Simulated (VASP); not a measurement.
# Pb7Se8 (a cell with a defect) in VASP: single point with PBEsol

Aim: the single point of Pb7Se8 (a cell with a defect) with PBEsol.

All numbers are computed with VASP 6.6.1; they aren't measurements. Logs are shortened: lines on timing, memory, paths and dates and some standing lists are left out, and cuts for length are marked.

**1. The cell of the first run**

The cell holds a defect, 15 atoms: a = 8.631 Å, b = 8.631 Å, c = 8.631 Å, α = 60.00°, β = 60.00°, γ = 60.00°.

**2. Single point, PBEsol (atoms taken out, then relaxed in part)**

Input file INCAR:

```
SYSTEM = Pb7Se8
PREC = Accurate ; ENCUT = 520
EDIFF = 1E-6 ; ISMEAR = 0
SIGMA = 0.1 ; LREAL = Auto
LASPH = .TRUE. ; NELM = 100
ALGO = Normal ; ISIF = 2
LWAVE = .FALSE. ; LCHARG = .FALSE.
GGA = PS ; NBANDS = 86
```

Input file KPOINTS:

```
regular mesh
0
G
  4 4 4
  0 0 0
```

Input file POSCAR:

```
Pb7Se8
1.0
   -6.1031549502      0.0000000000      6.1031549502
   -6.1031549502     -6.1031549502      0.0000000000
    0.0000000000     -6.1031549502      6.1031549502
Pb Se
7 8
Direct
    0.5000000000      0.2500000000      0.0000000000
    0.4862373903     -0.0099540618      0.5336707334
    0.5137626097      0.5099540618      0.4663292666
    0.0336707334     -0.0099540618     -0.0137626097
   -0.0336707334      0.5099540618      0.0137626097
    0.0000000000     -0.0432247800      0.5000000000
    0.0000000000      0.5432247800      0.5000000000
    0.2683172750      0.7500000000      0.2316827250
    0.1771120417      0.2500000000      0.3228879583
    0.2651441842      0.7047491465      0.7651441842
    0.2651441842      0.2649624851      0.7651441842
    0.7348558158      0.7952508535      0.2348558158
    0.7348558158      0.2350375149      0.2348558158
    0.7316827250      0.7500000000      0.7683172750
    0.8228879583      0.2500000000      0.6771120417
```

Potentials or basis: VASP PAW PBE potentials, release 64 (Pb_d, Se).

Launch:

```sh
$ cat potpaw_PBE.64/Pb_d/POTCAR potpaw_PBE.64/Se/POTCAR > POTCAR
$ mpirun -np 1 vasp_std > vasp.out
```

OUTCAR:

```text
SYSTEM = Pb7Se8
   PREC = Accurate
   ENCUT = 520
   EDIFF = 1E-6
   ISMEAR = 0
   LREAL = Auto
   LASPH = .TRUE.
   NELM = 100
   ISIF = 2
   GGA = PS

 ion  position               nearest neighbor table
   1  0.500  0.250  0.000-   9 2.79  15 2.79  12 3.44  10 3.44  13 3.44  11 3.44   4 3.96   2 3.96
                             3 3.96   5 3.96
   2  0.486  0.990  0.534-  14 2.93  13 3.05  12 3.05  11 3.11  10 3.11   9 3.20   4 3.91   1 3.96

   3  0.514  0.510  0.466-   8 2.93  11 3.05  10 3.05  13 3.11  12 3.11  15 3.20   5 3.91   1 3.96

   4  0.034  0.990  0.986-   8 2.93  13 3.05  12 3.05  11 3.11  10 3.11  15 3.20   2 3.91   1 3.96

   5  0.966  0.510  0.014-  14 2.93  11 3.05  10 3.05  13 3.11  12 3.11   9 3.20   3 3.91   1 3.96

   6  0.000  0.957  0.500-   8 2.92  14 2.92   9 2.96  15 2.96  10 3.24  13 3.24   7 3.57
   7  0.000  0.543  0.500-   8 2.92  14 2.92   9 2.96  15 2.96  12 3.24  11 3.24   6 3.57
   8  0.268  0.750  0.232-   6 2.92   7 2.92   3 2.93   4 2.93
   9  0.177  0.250  0.323-   1 2.79   6 2.96   7 2.96   2 3.20   5 3.20
  10  0.265  0.705  0.765-   3 3.05   5 3.05   4 3.11   2 3.11   6 3.24   1 3.44
  11  0.265  0.265  0.765-   3 3.05   5 3.05   4 3.11   2 3.11   7 3.24   1 3.44
  12  0.735  0.795  0.235-   2 3.05   4 3.05   3 3.11   5 3.11   7 3.24   1 3.44
  13  0.735  0.235  0.235-   2 3.05   4 3.05   3 3.11   5 3.11   6 3.24   1 3.44
  14  0.732  0.750  0.768-   6 2.92   7 2.92   2 2.93   5 2.93
  15  0.823  0.250  0.677-   1 2.79   6 2.96   7 2.96   3 3.20   4 3.20

  LATTYP: Found a face centered cubic cell.
 ALAT       =    12.2063099004

  Lattice vectors:

 A1 = (  -6.1031549502,   0.0000000000,   6.1031549502)
 A2 = (  -6.1031549502,  -6.1031549502,   0.0000000000)
 A3 = (   0.0000000000,  -6.1031549502,   6.1031549502)

Analysis of symmetry for initial positions (statically):
=====================================================================
 Subroutine PRICEL returns:
 Original cell was already a primitive cell.

 Routine SETGRP: Setting up the symmetry group for a
 face centered cubic supercell.

 Subroutine GETGRP returns: Found  8 space group operations
 (whereof  2 operations were pure point group operations)
 out of a pool of 48 trial point group operations.

The static configuration has the point symmetry C_1h.
 The point group associated with its full space group is D_2h.

Analysis of symmetry for dynamics (positions and initial velocities):
[... 144 lines left out ...]
   EMIN   =  10.00;   EMAX   =-10.00  energy-range for DOS
   EFERMI =   0.00;   METHOD = LEGACY
   ISMEAR =     0;   SIGMA  =   0.10  broadening in eV -4-tet -1-fermi 0-gaus
   EFERMI_NEDOS =   21; number of points for ismear=-14 and -15
   IALGO  =     38    algorithm
   IMIX   =      4    mixing-type and parameters
     AMIX     =   0.40;   BMIX     =  1.00
     AMIX_MAG =   1.60;   BMIX_MAG =  1.00
  volume/ion in A,a.u.               =      30.31       204.55
  Fermi-wavevector in a.u.,A,eV,Ry     =   1.121058  2.118492 17.099406  1.256771
  Thomas-Fermi vector in A             =   2.257709
   LORBIT       =      0    0 simple, 1 ext, 2 COOP (PROOUT), +10 PAW based schemes
   GGA     = PS    functional components
   LHFCALC =     F    Hartree Fock is set to
   AEXX    =    0.0000 exact exchange contribution
   IVDW    =     0    specifies the selected vdW correction
   LEPSILON=     F    determine dielectric tensor
   LRPA    =     F    only Hartree local field effects (RPA)
 non-spin polarized calculation
 Gauss-broadening in eV      SIGMA  =   0.10
  energy-cutoff  :      520.00
  volume of cell :      454.67
 maximum number of plane-waves:     12278
   NGX = 33   NGY = 33   NGZ = 33

 number of electron     146.0000008 magnetization

 Free energy of the ion-electron system (eV)
  ---------------------------------------------------
  ext. energy  EPLUGINS =         0.00000000
  ---------------------------------------------------
  free energy    TOTEN  =       -63.93340409 eV

  energy without entropy =      -63.89475787  energy(sigma->0) =      -63.91408098

 E-fermi :   3.8081     XC(G=0):  -9.3618

 val. band max:        3.8005885710   @ k =  -0.2500   0.2500   0.0000
 cond. band min:       3.8181064677   @ k =   0.0000   0.5000   0.2500
 fundamental gap:      0.0175178967
 Fermi energy:         3.8081304682

 k-point     1 :       0.0000    0.0000    0.0000
  band No.  band energies     occupation
      1     -13.1193      2.00000
      2     -13.0745      2.00000
      3     -13.0705      2.00000
      4     -13.0213      2.00000
      5     -12.9955      2.00000
      6     -12.7325      2.00000
[... 1573 lines left out ...]
     84       7.2097      0.00000
     85       7.3704      0.00000
 [bands above 85 left out]

------------------------ aborting loop because EDIFF is reached ----------------------------------------

  FORCE on cell =-STRESS in cart. coord.  units (eV):
  Direction    XX          YY          ZZ          XY          YZ          ZX
  --------------------------------------------------------------------------------------
  -------------------------------------------------------------------------------------
  Total       -1.5565591     -1.5565591     -9.7523222     -0.6010263      0.0000000      0.0000000
  in kB       -5.4850806     -5.4850806    -34.3657195     -2.1179264      0.0000000      0.0000000
  external PRESSURE =     -15.1119602 kB  Pullay stress =       0.0000000 kB

 VOLUME and BASIS-vectors are now :
 -----------------------------------------------------------------------------
  energy-cutoff  :      520.00
  volume of cell :      454.67
      direct lattice vectors                 reciprocal lattice vectors
    -6.103154950  0.000000000  6.103154950    -0.081924841  0.081924841  0.081924841
    -6.103154950 -6.103154950  0.000000000    -0.081924841 -0.081924841 -0.081924841
     0.000000000 -6.103154950  6.103154950     0.081924841 -0.081924841  0.081924841

 POSITION                                       TOTAL-FORCE (eV/Angst)
 -----------------------------------------------------------------------------------
     -4.57737     -1.52579      3.05158         0.000000     -0.000000      0.000000
     -9.00999     -9.29948      6.22466         0.005680     -0.005680     -0.003808
     -6.24790     -5.95841      5.98165        -0.005680      0.005680      0.003808
     -6.24790    -12.06156      6.22466        -0.005680      0.005680     -0.003808
     -9.00999     -3.19632      5.98165         0.005680     -0.005680      0.003808
     -5.83935     -8.89092      3.05158        -0.000586     -0.000586      0.000000
     -3.31539     -6.36696      3.05158         0.000586      0.000586      0.000000
     -6.21495     -5.99136      3.05158         0.007541     -0.007541      0.000000
     -2.60673     -3.49642      3.05158        -0.005837      0.005837      0.000000
     -5.91941     -8.97099      6.28801         0.001353      0.001353      0.002872
     -3.23532     -6.28690      6.28801        -0.001353     -0.001353      0.002872
     -9.33848     -6.28690      5.91830        -0.001353     -0.001353     -0.002872
     -5.91941     -2.86783      5.91830         0.001353      0.001353     -0.002872
     -9.04294     -9.26653      9.15473        -0.007541      0.007541      0.000000
     -6.54800     -5.65831      9.15473         0.005837     -0.005837      0.000000
 -----------------------------------------------------------------------------------
    total drift:                               -0.000002     -0.000002      0.000001

  FREE ENERGIE OF THE ION-ELECTRON SYSTEM (eV)
  ---------------------------------------------------
  free  energy   TOTEN  =       -63.9334040883 eV

  energy  without entropy=      -63.8947578688  energy(sigma->0) =      -63.91408098
```

OSZICAR:

```text
N       E                     dE             d eps       ncg     rms          rms(c)
DAV:   1     0.171629525577E+04    0.17163E+04   -0.63730E+04  3096   0.174E+03
DAV:   2     0.208486369157E+03   -0.15078E+04   -0.14699E+04  3120   0.475E+02
DAV:   3    -0.446554393777E+02   -0.25314E+03   -0.24271E+03  3814   0.220E+02
DAV:   4    -0.651050396170E+02   -0.20450E+02   -0.20066E+02  3776   0.607E+01
DAV:   5    -0.659082092287E+02   -0.80317E+00   -0.79953E+00  3928   0.116E+01    0.756E+00
DAV:   6    -0.639814736764E+02    0.19267E+01   -0.43116E+00  4588   0.104E+01    0.426E+00
DAV:   7    -0.639319439561E+02    0.49530E-01   -0.12997E+00  3938   0.424E+00    0.216E+00
DAV:   8    -0.639327042215E+02   -0.76027E-03   -0.14334E-01  3794   0.193E+00    0.102E+00
DAV:   9    -0.639333353236E+02   -0.63110E-03   -0.26229E-02  4100   0.963E-01    0.194E-01
DAV:  10    -0.639331428991E+02    0.19242E-03   -0.28818E-03  4054   0.284E-01    0.100E-01
DAV:  11    -0.639333524105E+02   -0.20951E-03   -0.69708E-04  4028   0.907E-02    0.501E-02
DAV:  12    -0.639333987906E+02   -0.46380E-04   -0.12613E-04  4026   0.597E-02    0.163E-02
DAV:  13    -0.639334035937E+02   -0.48031E-05   -0.19993E-05  3404   0.193E-02    0.639E-03
DAV:  14    -0.639334040883E+02   -0.49457E-06   -0.30606E-06  2954   0.877E-03
   1 F= -.63933404E+02 E0= -.63914081E+02  d E =-.386462E-01
```

stdout:

```text
POSCAR found type information on POSCAR PbSe
 POSCAR found :  2 types and      15 ions
 scaLAPACK will be used
 -----------------------------------------------------------------------------
|                                                                             |
|                                                                             |
|     You enforced a specific xc type in the INCAR file but a different       |
|     I HOPE YOU KNOW WHAT YOU ARE DOING!                                     |
|                                                                             |
 -----------------------------------------------------------------------------

 LDA part: xc-table for (Slater+PW92), standard interpolation
 POSCAR, INCAR and KPOINTS ok, starting setup
 FFT: planning ... GRIDC
 FFT: planning ... GRID_SOFT
 FFT: planning ... GRID
 WAVECAR not read
 entering main loop
```

It took 13 min on 1 thread of AMD EPYC 9R45 (Zen 5), shared host; peak memory 0.78 GiB.

What came out:

```yaml
Free_energy: -63.9334 eV
Pressure: -1.5 GPa
Largest_force: 0.011 eV/Å
Band_gap_on_the_k_mesh: zero (bands 73 and 74 overlap by 0.52 eV)
```

Forces in eV/Å, atoms in the order of the input:
```
Pb   0.000  0.000  0.000
Pb   0.006 -0.006 -0.004
Pb  -0.006  0.006  0.004
Pb  -0.006  0.006 -0.004
Pb   0.006 -0.006  0.004
Pb  -0.001 -0.001  0.000
Pb   0.001  0.001  0.000
Se   0.008 -0.008  0.000
Se  -0.006  0.006  0.000
Se   0.001  0.001  0.003
Se  -0.001 -0.001  0.003
Se  -0.001 -0.001 -0.003
Se   0.001  0.001 -0.003
Se  -0.008  0.008  0.000
Se   0.006 -0.006  0.000
```

Caveat: the cell differs from its parent crystal (atoms taken out, then relaxed in part); the PAW data sets were made with another functional, which shifts forces and pressure a little; spin-orbit coupling is left out, which moves the levels of the heavy elements.
